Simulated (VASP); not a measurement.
Here is a VASP 6.6.1 calculation.

Contents of INCAR:

```
SYSTEM = MoS2
ALGO = Normal ; DIPOL = 0.5 0.5 0.354
EDIFF = 1E-6 ; ENCUT = 400
GGA = PS ; GGA_COMPAT = .FALSE.
IDIPOL = 3 ; ISIF = 2
ISMEAR = 0 ; LASPH = .TRUE.
LCHARG = .TRUE. ; LDIPOL = .TRUE.
LELF = .TRUE. ; LREAL = .FALSE.
LVACPOTAV = .TRUE. ; LVHAR = .TRUE.
LWAVE = .FALSE. ; NBANDS = 20
NELM = 120 ; NELMDL = -8
PREC = Accurate ; SIGMA = 0.04
```

Contents of KPOINTS:

```
k-points
0
G
  12 12 1
  0 0 0
```

Contents of POSCAR:

```
MoS2
1.0
    3.1915199935      0.0000000000      0.0000000000
   -1.5957599968      2.7639373910      0.0000000000
    0.0000000000      0.0000000000     26.3000000000
S Mo
2 1
Direct
    0.6666666667      0.3333333333      0.2951309862
    0.6666666667      0.3333333333      0.4123276389
    0.3333333333      0.6666666667      0.3537346233
```

Potentials or basis: VASP PAW PBE potentials, release 64 (S, Mo_sv).

Launch:

```console
$ cat potpaw_PBE.64/S/POTCAR potpaw_PBE.64/Mo_sv/POTCAR > POTCAR
$ mpirun -np 1 vasp_std > vasp.out
```

(1) What does it give for the band gap on the k mesh?

(2) Predict the largest force.

Answers

(1) 1.49 eV (least direct gap 1.62 eV).

(2) 0.006 eV/Å.

Caveat: the PAW data sets were made with another functional, which shifts forces and pressure a little.

The PBEsol single point behind this (3 atoms in its input) took 2.3 min of wall time on one MPI rank of Intel Xeon 8481C. The host was shared with other jobs.
